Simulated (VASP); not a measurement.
Write the native input for VASP 6.6.1 that does the following.

```yaml
Task: single point
Functional: PBE
Potentials_or_basis: VASP PAW PBE potentials, release 64 (In_d, Sb)
Cutoff: 500 eV
k_mesh: 3 × 3 × 3
Occupations: methfessel-paxton, width 0.02 eV
Spin: no spin polarisation
Dipole_correction: no
Further_INCAR_settings: ALGO = Normal; EDIFF = 1e-06; NBANDS = 22
```

The structure of InSb3 lies in POSCAR:

```
InSb3
1.0
    5.7352631566      0.0000000000      0.0000000000
    0.0000000000      5.7352631566      0.0000000000
    0.0000000000      0.0000000000      5.7352631566
In Sb
1 3
Direct
    0.0000000000      0.0000000000      0.0000000000
    0.5000000000      0.0000000000      0.0000000000
    0.0000000000      0.0000000000      0.5000000000
    0.0000000000      0.5000000000      0.0000000000
```

These files were run (other wordings do the same):

INCAR

```
SYSTEM = InSb3
PREC     = Accurate       ! precision mode
ENCUT    = 500            ! plane-wave cutoff, eV
EDIFF    = 1E-6           ! SCF threshold, eV
ISMEAR   = 1              ! smearing method
SIGMA    = 0.02           ! smearing width, eV
LREAL    = .False.        ! projectors in reciprocal space
LASPH    = .True.         ! aspherical terms in the spheres
NELM     = 120            ! most SCF steps
ALGO     = Normal         ! electronic algorithm
ISIF     = 2              ! what is computed and relaxed
LWAVE    = .False.        ! write WAVECAR
LCHARG   = .False.        ! write CHGCAR
GGA      = PE             ! functional
NBANDS   = 22             ! bands
GGA_COMPAT= .False.
```

KPOINTS

```
regular mesh
0
Gamma
  3 3 3
  0 0 0
```

Potentials or basis: VASP PAW PBE potentials, release 64 (In_d, Sb).

Run with:

```bash
$ cat potpaw_PBE.64/In_d/POTCAR potpaw_PBE.64/Sb/POTCAR > POTCAR
$ mpirun -np 1 vasp_std > vasp.out
```

It gave:

The pressure is 0.4 GPa and the band gap on the k mesh is zero (bands 14 and 15 overlap by 0.41 eV).

Caveat: the k points lie up to 0.37 Å⁻¹ apart; semilocal functionals underestimate gaps, and a narrow one can read as zero; spin-orbit coupling is left out, which moves the levels of the heavy elements.

Wall time 26 s on 1 thread of Intel(R) Xeon(R) Processor (Emerald Rapids), with other jobs on the host, peak memory 0.24 GiB.
